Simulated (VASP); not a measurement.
CaC2, 3 atoms in the cell. It takes space group I4/mmm (No. 139, tetragonal). The conventional cell has a = 4.447 Å, b = 4.447 Å, c = 6.392 Å, α = 90.00°, β = 90.00°, γ = 90.00°. Ca (site symmetry 4/mmm) has 10 C at 2.57 to 3.21 Å within 3.4 Å. Within 1.7 Å of C (site symmetry 4mm) lie 1 C at 1.25 Å. 

* Program: VASP 6.6.1
* Task: single point
* Functional: r2SCAN
* Potentials or basis: VASP PAW PBE potentials, release 64 (Ca_sv, C)
* Cutoff: 520 eV
* k mesh: 10 × 10 × 10
* Occupations: gaussian, width 0.05 eV
* Spin: no spin polarisation
* Dipole correction: no
* Further INCAR settings: ALGO = Normal; EDIFF = 1e-06; NBANDS = 16

Potentials or basis: VASP PAW PBE potentials, release 64 (Ca_sv, C).

Launch:

```bash
$ cat potpaw_PBE.64/Ca_sv/POTCAR potpaw_PBE.64/C/POTCAR > POTCAR
$ cp INCAR.step1 INCAR
$ mpirun -np 1 vasp_std > vasp.out
$ cp INCAR.step2 INCAR
$ mpirun -np 1 vasp_std > vasp.out
```

Hardware: 1 thread of Oxide Virtual Turin-like Processor, on a shared host.

Q: Estimate the wall time of this run.

A: It took 14 min on 1 thread of Oxide Virtual Turin-like Processor (shared host), peak memory 0.25 GiB. Counts: k points 102.
